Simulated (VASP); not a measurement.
A run of VASP 6.6.1 is set up as follows.

Contents of INCAR:

```
SYSTEM = Si2Mo
  PREC = Accurate
  ENCUT = 520
  EDIFF = 1E-6
  ISMEAR = 0
  SIGMA = 0.05
  LREAL = .FALSE.
  LASPH = .TRUE.
  NELM = 150
  ALGO = Normal
  ISIF = 2
  LWAVE = .FALSE.
  LCHARG = .FALSE.
  MAGMOM = 0 0 0 0 0 0 0 0 0
  LORBIT = 11
  LSORBIT = .TRUE.
  GGA_COMPAT = .FALSE.
  LORBMOM = .TRUE.
  LMAXMIX = 4
  GGA = PE
  NBANDS = 35
```

File KPOINTS:

```
Automatic mesh
0
G
  14 14 14
  0 0 0
```

POSCAR

```
Si2Mo
1.0
   -1.6085189520      1.6085189520      3.9365666220
    1.6085189520     -1.6085189520      3.9365666220
    1.6085189520      1.6085189520     -3.9365666220
Si Mo
2 1
Direct
    0.3351149525      0.3351149525      0.0000000000
    0.6648850475      0.6648850475      0.0000000000
    0.0000000000      0.0000000000      0.0000000000
```

Potentials or basis: VASP PAW PBE potentials, release 64 (Si, Mo_sv).

The run is started by

```sh
$ cat potpaw_PBE.64/Si/POTCAR potpaw_PBE.64/Mo_sv/POTCAR > POTCAR
$ mpirun -np 1 vasp_ncl > vasp.out
```

Q: Predict the pressure.

A: 0.2 GPa.

Q: Estimate the largest force.

A: 0.005 eV/Å.

Moments on the atoms (μB; x, y, z):
```
Si  0.00 0.00 0.00
Si  0.00 0.00 0.00
Mo  0.00 0.00 0.00
```

The PBE single point with spin-orbit coupling behind this (3 atoms in its input) took 35 min (wall time) on one MPI rank of virtual AMD Turin. The host was shared, so the time is rough.
